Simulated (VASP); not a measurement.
A run of VASP 6.6.1 is set up as follows.

File INCAR:

```
SYSTEM = AlCo
PREC     = Accurate       ! precision mode
ENCUT    = 520            ! plane-wave cutoff, eV
EDIFF    = 1E-7           ! SCF threshold, eV
ISMEAR   = 0              ! smearing method
SIGMA    = 0.05           ! smearing width, eV
LREAL    = .FALSE.        ! projectors in reciprocal space
LASPH    = .TRUE.         ! aspherical terms in the spheres
NELM     = 60             ! most SCF steps
ALGO     = Normal         ! electronic algorithm
ISIF     = 2              ! what is computed and relaxed
LWAVE    = .FALSE.        ! write WAVECAR
LCHARG   = .TRUE.         ! write CHGCAR
GGA      = PS             ! functional
LELF     = .TRUE.         ! ELF
LVHAR    = .TRUE.       
NBANDS   = 48             ! bands
```

Contents of KPOINTS:

```
regular mesh
0
G
  1 1 19
  0 0 0
```

POSCAR

```
AlCo
1.0
   14.6000000000      0.0000000000      0.0000000000
    0.0000000000     14.9000000000      0.0000000000
    0.0000000000      0.0000000000      2.8225855362
Al Co
6 6
Direct
    0.4033361118      0.3105647291      0.0000000000
    0.4033361118      0.5000000000      0.0000000000
    0.4033361118      0.6894352709      0.0000000000
    0.5966638882      0.3105647291      0.0000000000
    0.5966638882      0.5000000000      0.0000000000
    0.5966638882      0.6894352709      0.0000000000
    0.3066722235      0.4052823646      0.5000000000
    0.3066722235      0.5947176354      0.5000000000
    0.5000000000      0.4052823646      0.5000000000
    0.5000000000      0.5947176354      0.5000000000
    0.6933277765      0.4052823646      0.5000000000
    0.6933277765      0.5947176354      0.5000000000
```

Potentials or basis: VASP PAW PBE potentials, release 64 (Al, Co).

Command:

```console
$ cat potpaw_PBE.64/Al/POTCAR potpaw_PBE.64/Co/POTCAR > POTCAR
$ mpirun -np 1 vasp_std > vasp.out
```

What does it give for the largest force?

1.257 eV/Å.

Estimate the band gap on the k mesh.

zero (bands 36 and 37 overlap by 0.59 eV).

Forces in eV/Å, atoms in the order of the input:
```
Al  -0.843  0.764  0.000
Al  -0.949  0.000  0.000
Al  -0.843 -0.764  0.000
Al   0.843  0.764  0.000
Al   0.949  0.000  0.000
Al   0.843 -0.764  0.000
Co   1.244  0.184  0.000
Co   1.244 -0.184  0.000
Co   0.000 -0.566  0.000
Co   0.000  0.566  0.000
Co  -1.244  0.184  0.000
Co  -1.244 -0.184  0.000
```

Caveat: the PAW data sets were made with another functional, which shifts forces and pressure a little; the run has no spin polarisation. Spin polarisation is off, so any magnetic state and its effect on volume and gap are missing.

Cost: the PBEsol single point behind this (12 atoms in its input) took 7 min of wall time on one MPI rank of Intel Xeon 6975P-C (Granite Rapids). The host was shared with other jobs.
